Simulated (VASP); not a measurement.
Set up this calculation in VASP 6.6.1, as the native input.

| Property | Result |
| --- | --- |
| Task | single point |
| Functional | PBE |
| Potentials or basis | VASP PAW PBE potentials, release 64 (Al, In_d, As) |
| Cutoff | 500 eV |
| k mesh | 6 × 6 × 2 |
| Occupations | fermi-dirac, width 0.05 eV |
| Spin | no spin polarisation |
| Dipole correction | no |
| Further INCAR settings | ALGO = Normal; EDIFF = 1e-06; NBANDS = 31 |

The structure of AlIn2As3 lies in POSCAR:

```
AlIn2As3
1.0
    4.2159775645      0.0000000000      0.0000000000
   -2.1079887822      3.6511436726      0.0000000000
    0.0000000000      0.0000000000     10.3365441752
Al In As
1 2 3
Direct
    0.0000000000      0.0000000000     -0.0002086734
    0.6666666667      0.3333333333      0.6735460984
    0.3333333333      0.6666666667      0.3278211361
    0.6666666667      0.3333333333      0.9300432778
    0.3333333333      0.6666666667      0.5821892283
    0.0000000000      0.0000000000      0.2366089330
```

The input as run:

INCAR

```
PREC     = Accurate       # precision mode
ENCUT    = 500            # plane-wave cutoff, eV
EDIFF    = 1E-6           # SCF threshold, eV
ISMEAR   = -1             # smearing method
SIGMA    = 0.05           # smearing width, eV
LREAL    = F              # projectors in reciprocal space
LASPH    = T              # aspherical terms in the spheres
NELM     = 120            # most SCF steps
ALGO     = Normal         # electronic algorithm
ISIF     = 2              # what is computed and relaxed
LWAVE    = F              # write WAVECAR
LCHARG   = F              # write CHGCAR
GGA      = PE             # functional
NBANDS   = 31             # bands
GGA_COMPAT= F
```

KPOINTS

```
regular mesh
0
Gamma
  6 6 2
```

Potentials or basis: VASP PAW PBE potentials, release 64 (Al, In_d, As).

Launch:

```bash
$ cat potpaw_PBE.64/Al/POTCAR potpaw_PBE.64/In_d/POTCAR potpaw_PBE.64/As/POTCAR > POTCAR
$ mpirun -np 1 vasp_std > vasp.out
```

Results of the run:

The pressure is 2.1 GPa and the largest force is 0.057 eV/Å. The band gap on the k mesh is 0.21 eV.

Caveat: semilocal functionals underestimate gaps, and a narrow one can read as zero; spin-orbit coupling is left out, which moves the levels of the heavy elements.

Wall time 76 s on 1 thread of Intel Xeon 8481C (shared host), peak memory 0.3 GiB.
